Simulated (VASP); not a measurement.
Set up this calculation in VASP 6.6.1, as the native input.

- Task: single point
- Functional: LDA
- Potentials or basis: VASP PAW LDA potentials, release 64 (Br)
- Cutoff: 400 eV
- k mesh: 12 × 12 × 12
- Occupations: fermi-dirac, width 0.1 eV
- Spin: no spin polarisation
- Dipole correction: no
- k mesh for the DOS: 18 × 18 × 18
- Occupations for the DOS: tetrahedron
- Further INCAR settings: ALGO = Normal; EDIFF = 1e-06

Crystal: Br.

```
Br
1.0
     2.25347    0.00000    0.00000
     0.00000    2.25347    0.00000
     0.00000    0.00000    2.25347
Br
1
Direct
  0.00000 0.00000 0.00000
```

These files were run (other wordings do the same):

POSCAR

```
Br
1.0
    2.2534725681      0.0000000000      0.0000000000
    0.0000000000      2.2534725681      0.0000000000
    0.0000000000      0.0000000000      2.2534725681
Br
1
Direct
    0.0000000000      0.0000000000      0.0000000000
```

INCAR.step1

```
SYSTEM = Br
  ALGO = Normal
  EDIFF = 1E-6
  ENCUT = 400
  GGA = CA
  GGA_COMPAT = .FALSE.
  ISIF = 2
  ISMEAR = -1
  LASPH = .TRUE.
  LCHARG = .TRUE.
  LORBIT = 11
  LREAL = .FALSE.
  LWAVE = .FALSE.
  NBANDS = 10
  NEDOS = 2001
  NELM = 120
  PREC = Accurate
  SIGMA = 0.1
```

KPOINTS.step1

```
k-points
0
G
  12 12 12
  0 0 0
```

INCAR.step2

```
SYSTEM = Br
  ALGO = Normal
  EDIFF = 1E-6
  ENCUT = 400
  GGA = CA
  GGA_COMPAT = .FALSE.
  ICHARG = 11
  ISIF = 2
  ISMEAR = -5
  LASPH = .TRUE.
  LCHARG = .FALSE.
  LORBIT = 11
  LREAL = .FALSE.
  LWAVE = .FALSE.
  NEDOS = 1001
  NELM = 120
  PREC = Accurate
  SIGMA = 0.1
```

KPOINTS.step2

```
k-points
0
G
  18 18 18
  0 0 0
```

Potentials or basis: VASP PAW LDA potentials, release 64 (Br).

Run with:

```console
$ cat potpaw_LDA.64/Br/POTCAR > POTCAR
$ cp INCAR.step1 INCAR
$ cp KPOINTS.step1 KPOINTS
$ mpirun -np 1 vasp_std > vasp.out
$ cp INCAR.step2 INCAR
$ cp KPOINTS.step2 KPOINTS
$ mpirun -np 1 vasp_std > vasp.out
```

Results of the run:

```json
{
  "Valence electrons inside the program's atomic spheres": "Br 5.44"
}
```

Caveat: an odd number of electrons without spin polarisation forces a metal; a magnetic or distorted state may lie lower.

It took 8.5 s on 1 thread of Intel(R) Xeon(R) Processor (Emerald Rapids), on a shared host, peak memory 0.12 GiB.
